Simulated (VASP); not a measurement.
# Al2O3 (R3m) in VASP: notebook

The runs below take Al2O3 through single point, with r2SCAN.

Everything below comes from runs of VASP 6.6.1. Logs are shortened: lines on timing, memory, paths and dates and some standing lists are left out, and cuts for length are marked.

### Step 1. The cell of the first run

Symmetry: R3m, No. 160, trigonal system. Conventional cell: a = 3.002 Å, b = 3.002 Å, c = 17.300 Å, α = 90.00°, β = 90.00°, γ = 120.00°. Al (site symmetry 3m) has 6 O at 1.96 to 1.98 Å within 2.6 Å. Within 2.3 Å of Al (site symmetry 3m) lie 5 O at 1.73 to 1.96 Å. Within 2.3 Å of O (site symmetry 3m) lie 3 Al at 1.73 Å. Within 2.5 Å of O (site symmetry 3m) lie 4 Al at 1.92 to 1.98 Å. O (site symmetry 3m) has 4 Al at 1.96 Å and 6 O at 2.56 to 2.60 Å within 2.6 Å.

### Step 2. Single point, r2SCAN

POSCAR reads:

```
Al2O3
1.0
    1.5008400000      0.8665100000      5.7667100000
   -1.5008400000      0.8665100000      5.7667100000
    0.0000000000     -1.7330200000      5.7667100000
Al O
2 3
Direct
    0.8070600000      0.8070600000      0.8070600000
    0.3067400000      0.3067400000      0.3067400000
    0.9718300000      0.9718300000      0.9718300000
    0.4178800000      0.4178800000      0.4178800000
    0.1934900000      0.1934900000      0.1934900000
```

INCAR.step1 reads:

```
ALGO = Normal ; EDIFF = 1E-5
ENCUT = 660 ; GGA = PE
GGA_COMPAT = F ; ISMEAR = 0
LASPH = T ; LCHARG = F
LREAL = F ; LWAVE = T
NBANDS = 20 ; NELM = 120
PREC = Accurate ; SIGMA = 0.01
```

INCAR.step2 reads:

```
ALGO = Normal ; EDIFF = 1E-6
ENCUT = 660 ; GGA_COMPAT = F
ISIF = 2 ; ISMEAR = 0
ISTART = 1 ; LASPH = T
LCHARG = F ; LMIXTAU = T
LREAL = F ; LWAVE = F
METAGGA = R2SCAN ; NBANDS = 20
NELM = 120 ; PREC = Accurate
SIGMA = 0.01
```

KPOINTS reads:

```
k-points
0
Gamma
  6 6 6
```

Potentials or basis: VASP PAW PBE potentials, release 64 (Al, O).

Started as:

```bash
cat potpaw_PBE.64/Al/POTCAR potpaw_PBE.64/O/POTCAR > POTCAR
cp INCAR.step1 INCAR
mpirun -np 1 vasp_std > vasp.out
cp INCAR.step2 INCAR
mpirun -np 1 vasp_std > vasp.out
```

OUTCAR:

```text
EDIFF = 1E-6
   ENCUT = 660
   ISIF = 2
   ISMEAR = 0
   ISTART = 1
   LASPH = T
   LREAL = F
   METAGGA = R2SCAN
   NELM = 120
   PREC = Accurate

 ion  position               nearest neighbor table
   1  0.807  0.807  0.807-   5 1.96   5 1.96   5 1.96   4 1.98   4 1.98   4 1.98   2 3.36   2 3.36
                             2 3.36
   2  0.307  0.307  0.307-   3 1.73   3 1.73   3 1.73   4 1.92   5 1.96   1 3.36   1 3.36   1 3.36

   3  0.972  0.972  0.972-   2 1.73   2 1.73   2 1.73
   4  0.418  0.418  0.418-   2 1.92   1 1.98   1 1.98   1 1.98
   5  0.193  0.193  0.193-   2 1.96   1 1.96   1 1.96   1 1.96

  LATTYP: Found a trigonal (rhomboedric) cell.
 ALAT       =     6.0214869019
 COS(alpha) =     0.8757514596

  Lattice vectors:

 A1 = (   1.5008400000,   0.8665100000,   5.7667100000)
 A2 = (  -1.5008400000,   0.8665100000,   5.7667100000)
 A3 = (   0.0000000000,  -1.7330200000,   5.7667100000)

Analysis of symmetry for initial positions (statically):
=====================================================================
 Subroutine PRICEL returns:
 Original cell was already a primitive cell.

 Routine SETGRP: Setting up the symmetry group for a
 trigonal (rhombohedral) supercell.

 Subroutine GETGRP returns: Found  6 space group operations
 (whereof  6 operations were pure point group operations)
 out of a pool of 12 trial point group operations.

The static configuration has the point symmetry C_3v.

Analysis of symmetry for dynamics (positions and initial velocities):
=====================================================================
 Subroutine PRICEL returns:
 Original cell was already a primitive cell.

 Routine SETGRP: Setting up the symmetry group for a
 trigonal (rhombohedral) supercell.

 Subroutine GETGRP returns: Found  6 space group operations
 (whereof  6 operations were pure point group operations)
 out of a pool of 12 trial point group operations.

The dynamic configuration has the point symmetry C_3v.

 Subroutine INISYM returns: Found  6 space group operations
 (whereof  6 operations are pure point group operations),
 and found     1 'primitive' translations

[... 92 lines left out ...]
   ISTART =      1    job   : 0-new  1-cont  2-samecut
   ICHARG =      0    charge: 1-file 2-atom 10-const
   ISPIN  =      1    spin polarized calculation?
   LNONCOLLINEAR =      F non collinear calculations
   LSORBIT =      F    spin-orbit coupling
   LASPH  =      T    aspherical Exc in radial PAW
   ENCUT  =  660.0 eV  48.51 Ry    6.96 a.u.  12.61 12.61 12.61*2*pi/ulx,y,z
   NELM   =    120;   NELMIN=  2; NELMDL=  0     # of ELM steps
   EDIFF  = 0.1E-05   stopping-criterion for ELM
   LREAL  =      F    real-space projection
   EDIFFG = 0.1E-04   stopping-criterion for IOM
   NSW    =      0    number of steps for IOM
   IBRION =     -1    ionic relax: 0-MD 1-quasi-New 2-CG
   NFREE  =      0    steps in history (QN), initial steepest desc. (CG)
   ISIF   =      2    stress and relaxation
   ISYM   =      2    0-nonsym 1-usesym 2-fastsym
   POTIM  = 0.5000    time-step for ionic-motion
   TEBEG  =    0.0;   TEEND  =   0.0 temperature during run
   PSTRESS=    0.0 pullay stress
   NELECT =      24.0000    total number of electrons
   NUPDOWN=      -1.0000    fix difference up-down
   EMIN   =  10.00;   EMAX   =-10.00  energy-range for DOS
   EFERMI =   0.00;   METHOD = LEGACY
   ISMEAR =     0;   SIGMA  =   0.01  broadening in eV -4-tet -1-fermi 0-gaus
   EFERMI_NEDOS =   21; number of points for ismear=-14 and -15
   IALGO  =     38    algorithm
   IMIX   =      4    mixing-type and parameters
     AMIX     =   0.40;   BMIX     =  1.00
     AMIX_MAG =   1.60;   BMIX_MAG =  1.00
  volume/ion in A,a.u.               =       9.00        60.73
  Fermi-wavevector in a.u.,A,eV,Ry     =   1.327648  2.508890 23.982282  1.762648
  Thomas-Fermi vector in A             =   2.456944
   LORBIT       =      0    0 simple, 1 ext, 2 COOP (PROOUT), +10 PAW based schemes
   METAGGA = R2SCAN    functional components
   LHFCALC =     F    Hartree Fock is set to
   AEXX    =    0.0000 exact exchange contribution
   IVDW    =     0    specifies the selected vdW correction
   LEPSILON=     F    determine dielectric tensor
   LRPA    =     F    only Hartree local field effects (RPA)
 non-spin polarized calculation
 Gauss-broadening in eV      SIGMA  =   0.01
  energy-cutoff  :      660.00
  volume of cell :       45.00
 maximum number of plane-waves:      1758
   NGX = 25   NGY = 25   NGZ = 25

 number of electron      24.0000000 magnetization

 Free energy of the ion-electron system (eV)
  ---------------------------------------------------
  ext. energy  EPLUGINS =         0.00000000
  ---------------------------------------------------
  free energy    TOTEN  =       -47.61125590 eV

  energy without entropy =      -47.61125590  energy(sigma->0) =      -47.61125590

 E-fermi :   6.0258     XC(G=0): -11.8796

 val. band max:        5.9381669321   @ k =   0.0000   0.0000   0.0000
 cond. band min:      11.0371020708   @ k =   0.0000   0.0000   0.0000
 fundamental gap:      5.0989351388
 Fermi energy:         6.0258217881

 k-point     1 :       0.0000    0.0000    0.0000
  band No.  band energies     occupation
      1     -14.9008      2.00000
      2     -13.1305      2.00000
      3     -11.9760      2.00000
      4       0.8584      2.00000
      5       1.4103      2.00000
      6       1.9460      2.00000
[... 541 lines left out ...]
     19      20.6728      0.00000
     20      22.1294      0.00000

 [... further k-points ...]
[... 5 lines left out ...]
  --------------------------------------------------------------------------------------
  -------------------------------------------------------------------------------------
  Total       -0.0191521     -0.0191521      0.0616560      0.0000000     -0.0000000      0.0000000
  in kB       -0.6819297     -0.6819291      2.1953246      0.0000000     -0.0000000      0.0000000
  external PRESSURE =       0.2771553 kB  Pullay stress =       0.0000000 kB

 VOLUME and BASIS-vectors are now :
 -----------------------------------------------------------------------------
  energy-cutoff  :      660.00
  volume of cell :       45.00
      direct lattice vectors                 reciprocal lattice vectors
     1.500840000  0.866510000  5.766710000     0.333146771  0.192342462  0.057803034
    -1.500840000  0.866510000  5.766710000    -0.333146771  0.192342462  0.057803034
     0.000000000 -1.733020000  5.766710000     0.000000000 -0.384684924  0.057803034

 POSITION                                       TOTAL-FORCE (eV/Angst)
 -----------------------------------------------------------------------------------
      0.00000      0.00000     13.96224         0.000000      0.000000     -0.023506
      0.00000      0.00000      5.30664         0.000000      0.000000     -0.001738
      0.00000      0.00000     16.81279         0.000000      0.000000      0.008230
      0.00000      0.00000      7.22938         0.000000      0.000000     -0.000461
      0.00000      0.00000      3.34740         0.000000     -0.000000      0.017474
 -----------------------------------------------------------------------------------
    total drift:                               -0.000000     -0.000051      0.007150

  FREE ENERGIE OF THE ION-ELECTRON SYSTEM (eV)
  ---------------------------------------------------
  free  energy   TOTEN  =       -47.6112559015 eV

  energy  without entropy=      -47.6112559015  energy(sigma->0) =      -47.61125590
```

Run time: 7.1 min. Hardware: 1 thread of Intel Xeon 6975P-C, shared host; peak memory 0.4 GiB.

What came out:

```yaml
Free_energy: -47.6113 eV
Pressure: 0.0 GPa
Largest_force: 0.024 eV/Å
Band_gap_on_the_k_mesh: 5.10 eV, direct
```

Forces in eV/Å, atoms in the order of the input:
```
Al   0.000  0.000 -0.024
Al   0.000  0.000 -0.002
O    0.000  0.000  0.008
O    0.000  0.000  0.000
O    0.000  0.000  0.017
```

Stress tensor (GPa, compression positive):
```
-0.07  0.00  0.00
 0.00 -0.07  0.00
 0.00  0.00  0.22
```

Caveat: the PAW data sets were made with another functional, which shifts forces and pressure a little. r2SCAN opens gaps a little over a GGA but as a rule still falls short of measured ones.

### Step 3. Single point, r2SCAN

This run uses another cell than the first one, of 9.02 Å³/atom, 1.003 times its volume.

POSCAR reads:

```
Al2O3
1.0
    1.5022465996      0.8673224787      5.7721158672
   -1.5022465996      0.8673224787      5.7721158672
    0.0000000000     -1.7346449574      5.7721158672
Al O
2 3
Direct
    0.8070009497      0.8070009497      0.8070009497
    0.3067292884      0.3067292884      0.3067292884
    0.9718879351      0.9718879351      0.9718879351
    0.4178635329      0.4178635329      0.4178635329
    0.1935182938      0.1935182938      0.1935182938
```

INCAR.step1 reads:

```
  PREC = Accurate
  ENCUT = 660
  ISMEAR = 0
  SIGMA = 0.01
  LREAL = F
  LASPH = T
  NELM = 120
  NBANDS = 20
  GGA = PE
  ALGO = Normal
  EDIFF = 1E-5
  LWAVE = T
  LCHARG = F
  GGA_COMPAT = F
```

INCAR.step2 reads:

```
  PREC = Accurate
  ENCUT = 660
  EDIFF = 1E-6
  ISMEAR = 0
  SIGMA = 0.01
  LREAL = F
  LASPH = T
  NELM = 120
  ALGO = Normal
  ISIF = 2
  LWAVE = F
  LCHARG = T
  METAGGA = R2SCAN
  LMIXTAU = T
  LELF = T
  LVHAR = T
  NBANDS = 20
  ISTART = 1
  GGA_COMPAT = F
```

KPOINTS reads:

```
Automatic mesh
0
Gamma
  6 6 6
```

Potentials or basis: VASP PAW PBE potentials, release 64 (Al, O).

Started as:

```bash
cat potpaw_PBE.64/Al/POTCAR potpaw_PBE.64/O/POTCAR > POTCAR
cp INCAR.step1 INCAR
mpirun -np 1 vasp_std > vasp.out
cp INCAR.step2 INCAR
mpirun -np 1 vasp_std > vasp.out
```

OUTCAR:

```text
PREC = Accurate
   ENCUT = 660
   EDIFF = 1E-6
   ISMEAR = 0
   LREAL = F
   LASPH = T
   NELM = 120
   ISIF = 2
   METAGGA = R2SCAN
   ISTART = 1

 ion  position               nearest neighbor table
   1  0.807  0.807  0.807-   5 1.96   5 1.96   5 1.96   4 1.99   4 1.99   4 1.99   2 3.36   2 3.36
                             2 3.36
   2  0.307  0.307  0.307-   3 1.73   3 1.73   3 1.73   4 1.92   5 1.96   1 3.36   1 3.36   1 3.36

   3  0.972  0.972  0.972-   2 1.73   2 1.73   2 1.73
   4  0.418  0.418  0.418-   2 1.92   1 1.99   1 1.99   1 1.99
   5  0.194  0.194  0.194-   2 1.96   1 1.96   1 1.96   1 1.96

  LATTYP: Found a trigonal (rhomboedric) cell.
 ALAT       =     6.0271315493
 COS(alpha) =     0.8757515116

  Lattice vectors:

 A1 = (   1.5022465996,   0.8673224787,   5.7721158672)
 A2 = (  -1.5022465996,   0.8673224787,   5.7721158672)
 A3 = (   0.0000000000,  -1.7346449574,   5.7721158672)

Analysis of symmetry for initial positions (statically):
=====================================================================
 Subroutine PRICEL returns:
[... 173 lines left out ...]
  ---------------------------------------------------
  free energy    TOTEN  =       -47.61136113 eV

  energy without entropy =      -47.61136113  energy(sigma->0) =      -47.61136113

 E-fermi :   5.9834     XC(G=0): -11.8654

 val. band max:        5.9059022100   @ k =   0.0000   0.0000   0.0000
 cond. band min:      10.9791954463   @ k =   0.0000   0.0000   0.0000
 fundamental gap:      5.0732932363
 Fermi energy:         5.9834253106

 k-point     1 :       0.0000    0.0000    0.0000
  band No.  band energies     occupation
      1     -14.9111      2.00000
      2     -13.1461      2.00000
      3     -11.9981      2.00000
      4       0.8353      2.00000
      5       1.3914      2.00000
      6       1.9243      2.00000
[... 541 lines left out ...]
     19      20.6120      0.00000
     20      22.0627      0.00000

 [... further k-points ...]
[... 5 lines left out ...]
  --------------------------------------------------------------------------------------
  -------------------------------------------------------------------------------------
  Total       -0.2262899     -0.2262899     -0.0974318      0.0000000      0.0000000      0.0000000
  in kB       -8.0346639     -8.0346639     -3.4594206      0.0000000      0.0000000      0.0000000
  external PRESSURE =      -6.5095828 kB  Pullay stress =       0.0000000 kB

 VOLUME and BASIS-vectors are now :
 -----------------------------------------------------------------------------
  energy-cutoff  :      660.00
  volume of cell :       45.12
      direct lattice vectors                 reciprocal lattice vectors
     1.502246600  0.867322479  5.772115867     0.332834836  0.192162282  0.057748898
    -1.502246600  0.867322479  5.772115867    -0.332834836  0.192162282  0.057748898
     0.000000000 -1.734644957  5.772115867     0.000000000 -0.384324564  0.057748898

 POSITION                                       TOTAL-FORCE (eV/Angst)
 -----------------------------------------------------------------------------------
      0.00000      0.00000     13.97431         0.000000     -0.000000     -0.000554
      0.00000      0.00000      5.31143         0.000000     -0.000000     -0.017120
      0.00000      0.00000     16.82955         0.000000     -0.000000      0.007160
      0.00000      0.00000      7.23587         0.000000      0.000000      0.011977
      0.00000      0.00000      3.35103         0.000000     -0.000000     -0.001464
 -----------------------------------------------------------------------------------
    total drift:                                0.000000      0.000000     -0.011865

  FREE ENERGIE OF THE ION-ELECTRON SYSTEM (eV)
  ---------------------------------------------------
  free  energy   TOTEN  =       -47.6113611322 eV

  energy  without entropy=      -47.6113611322  energy(sigma->0) =      -47.61136113
```

OUTCAR.step1:

```text
PREC = Accurate
   ENCUT = 660
   ISMEAR = 0
   LREAL = F
[... 788 lines left out ...]
      0.00000      0.00000      5.31143         0.000000     -0.000000     -0.005949
      0.00000      0.00000     16.82955         0.000000      0.000000     -0.012882
      0.00000      0.00000      7.23587         0.000000      0.000000     -0.035225
      0.00000      0.00000      3.35103         0.000000     -0.000000      0.056516
 -----------------------------------------------------------------------------------
    total drift:                                0.000000      0.000000     -0.000112

  FREE ENERGIE OF THE ION-ELECTRON SYSTEM (eV)
  ---------------------------------------------------
  free  energy   TOTEN  =       -36.9380479470 eV

  energy  without entropy=      -36.9380479470  energy(sigma->0) =      -36.93804795
```

Run time: 9.9 min. Hardware: 1 thread of Intel Xeon 6975P-C, shared host; peak memory 0.42 GiB.

What came out:

```yaml
Free_energy: -47.6114 eV
Pressure: -0.7 GPa
Largest_force: 0.017 eV/Å
Band_gap_on_the_k_mesh: 5.07 eV, direct
```

Forces in eV/Å, atoms in the order of the input:
```
Al   0.000  0.000 -0.001
Al   0.000  0.000 -0.017
O    0.000  0.000  0.007
O    0.000  0.000  0.012
O    0.000  0.000 -0.001
```

Levels at points of the mesh, in eV from the valence-band top:
```csv
k point,band 10,band 11,band 12,band 13,band 14,band 15
"(0.00, 0.00, 0.00)",-1.03,-1.03,0.00,5.07,8.58,8.74
"(0.50, 0.00, 0.00)",-2.35,-1.16,-0.91,7.76,9.03,10.57
"(0.50, 0.50, 0.00)",-2.39,-1.46,-1.21,7.56,9.12,10.15
"(0.50, 0.50, 0.50)",-1.80,-1.09,-1.09,6.52,7.30,8.59
```

Caveat: the PAW data sets were made with another functional, which shifts forces and pressure a little. A k mesh can miss the band edges.
